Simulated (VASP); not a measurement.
Write the native input for VASP 6.6.1 that does the following.

```yaml
Task: single point
Functional: PBE
Potentials_or_basis: VASP PAW PBE potentials, release 64 (Sn_d, Ru_pv)
Cutoff: 500 eV
k_mesh: 6 × 6 × 2
Occupations: gaussian, width 0.1 eV
Spin: no spin polarisation
Dipole_correction: no
Further_INCAR_settings: ALGO = Normal; EDIFF = 1e-06; NBANDS = 66
```

The structure of Sn3Ru lies in POSCAR:

```
Sn3Ru
1.0
    1.9488838521     -6.0340835199      0.0000000000
    1.9488838521      6.0340835199      0.0000000000
    0.0000000000      0.0000000000      8.6892845542
Sn Ru
6 2
Direct
    0.4136000000      0.5864000000      0.7500000000
    0.5864000000      0.4136000000      0.2500000000
    0.8521000000      0.1479000000      0.0665000000
    0.1479000000      0.8521000000      0.5665000000
    0.1479000000      0.8521000000      0.9335000000
    0.8521000000      0.1479000000      0.4335000000
    0.7568000000      0.2432000000      0.7500000000
    0.2432000000      0.7568000000      0.2500000000
```

These files were run (other wordings do the same):

INCAR

```
SYSTEM = Sn3Ru
ALGO = Normal
EDIFF = 1E-6
ENCUT = 500
GGA = PE
GGA_COMPAT = .FALSE.
ISIF = 2
ISMEAR = 0
LASPH = .TRUE.
LCHARG = .TRUE.
LELF = .TRUE.
LREAL = .FALSE.
LVHAR = .TRUE.
LWAVE = .FALSE.
NBANDS = 66
NELM = 120
PREC = Accurate
SIGMA = 0.1
```

KPOINTS

```
k-points
0
G
  6 6 2
  0 0 0
```

Potentials or basis: VASP PAW PBE potentials, release 64 (Sn_d, Ru_pv).

Launch:

```bash
$ cat potpaw_PBE.64/Sn_d/POTCAR potpaw_PBE.64/Ru_pv/POTCAR > POTCAR
$ mpirun -np 1 vasp_std > vasp.out
```

It gave:

The pressure is -4.3 GPa. The largest force is 0.515 eV/Å. The band gap on the k mesh is zero (bands 56 and 57 overlap by 1.22 eV).

Caveat: the k points lie up to 0.36 Å⁻¹ apart, too coarse for converged energies and pressures of a metal; spin-orbit coupling is left out, which moves the levels of the heavy elements.

Wall time 7 min on 1 thread of Oxide Virtual Turin-like Processor, on a shared host, peak memory 0.51 GiB.
